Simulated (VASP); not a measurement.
Wanted: the native input for a VASP 6.6.1 run.

```yaml
Task: single point
Functional: r2SCAN
Potentials_or_basis: VASP PAW PBE potentials, release 64 (Zn, Hg)
Cutoff: 520 eV
k_mesh: 5 × 5 × 3, shifted
Occupations: fermi-dirac, width 0.1 eV
Spin: no spin polarisation
Dipole_correction: no
Further_INCAR_settings: ALGO = Normal; EDIFF = 1e-07; NBANDS = 32
```

Crystal: ZnHg.

```xyz
4
Lattice="2.0075 3.4576 0.0510 -2.0896 3.5050 0.0377 0.0214 0.0821 6.0381" Properties=species:S:1:pos:R:3 pbc="T T T"
Zn   -0.0148    2.3995    6.0584
Zn   -0.0649    4.6737    3.1021
Hg   -0.0311    2.4056    2.3636
Hg   -0.0305    4.7132    5.4003
```

One way to write it, as run:

POSCAR

```
ZnHg
1.0
    2.0075271800      3.4576257100      0.0510480000
   -2.0896321600      3.5050291400      0.0376859200
    0.0214045800      0.0820689100      6.0381375900
Zn Hg
2 2
Direct
    0.3306830000      0.3349980000      0.9984630000
    0.6601310000      0.6704250000      0.5039810000
    0.3381520000      0.3436890000      0.3864410000
    0.6678010000      0.6652040000      0.8845700000
```

INCAR.step1

```
SYSTEM = ZnHg
PREC     = Accurate       ! precision mode
ENCUT    = 520            ! plane-wave cutoff, eV
ISMEAR   = -1             ! smearing method
SIGMA    = 0.1            ! smearing width, eV
LREAL    = .False.        ! projectors in reciprocal space
LASPH    = .True.         ! aspherical terms in the spheres
NELM     = 100            ! most SCF steps
NBANDS   = 32             ! bands
GGA      = PE             ! functional
ALGO     = Normal         ! electronic algorithm
EDIFF    = 1E-4           ! SCF threshold, eV
LWAVE    = .True.         ! write WAVECAR
LCHARG   = .False.        ! write CHGCAR
```

INCAR.step2

```
SYSTEM = ZnHg
PREC     = Accurate       ! precision mode
ENCUT    = 520            ! plane-wave cutoff, eV
EDIFF    = 1E-7           ! SCF threshold, eV
ISMEAR   = -1             ! smearing method
SIGMA    = 0.1            ! smearing width, eV
LREAL    = .False.        ! projectors in reciprocal space
LASPH    = .True.         ! aspherical terms in the spheres
NELM     = 100            ! most SCF steps
ALGO     = Normal         ! electronic algorithm
ISIF     = 2              ! what is computed and relaxed
LWAVE    = .False.        ! write WAVECAR
LCHARG   = .True.         ! write CHGCAR
METAGGA  = R2SCAN         ! meta-GGA
LMIXTAU  = .True.       
LELF     = .True.         ! ELF
LVHAR    = .True.       
NBANDS   = 32             ! bands
ISTART   = 1
```

KPOINTS

```
Automatic mesh
0
Gamma
  5 5 3
  0 0.5 0.5
```

Potentials or basis: VASP PAW PBE potentials, release 64 (Zn, Hg).

Launch:

```sh
$ cat potpaw_PBE.64/Zn/POTCAR potpaw_PBE.64/Hg/POTCAR > POTCAR
$ cp INCAR.step1 INCAR
$ mpirun -np 1 vasp_std > vasp.out
$ cp INCAR.step2 INCAR
$ mpirun -np 1 vasp_std > vasp.out
```

Results of the run:

```yaml
Pressure: 18.7 GPa
Largest_force: 1.926 eV/Å
Band_gap_on_the_k_mesh: zero (bands 24 and 25 overlap by 3.74 eV)
```

Caveat: the cell stands under pressure; the PAW data sets were made with another functional, which shifts forces and pressure a little; spin-orbit coupling is left out, which moves the levels of the heavy elements.

Wall time 4.1 min on 1 thread of Intel(R) Xeon(R) Platinum 8559C (Emerald Rapids) (shared host), peak memory 0.27 GiB.
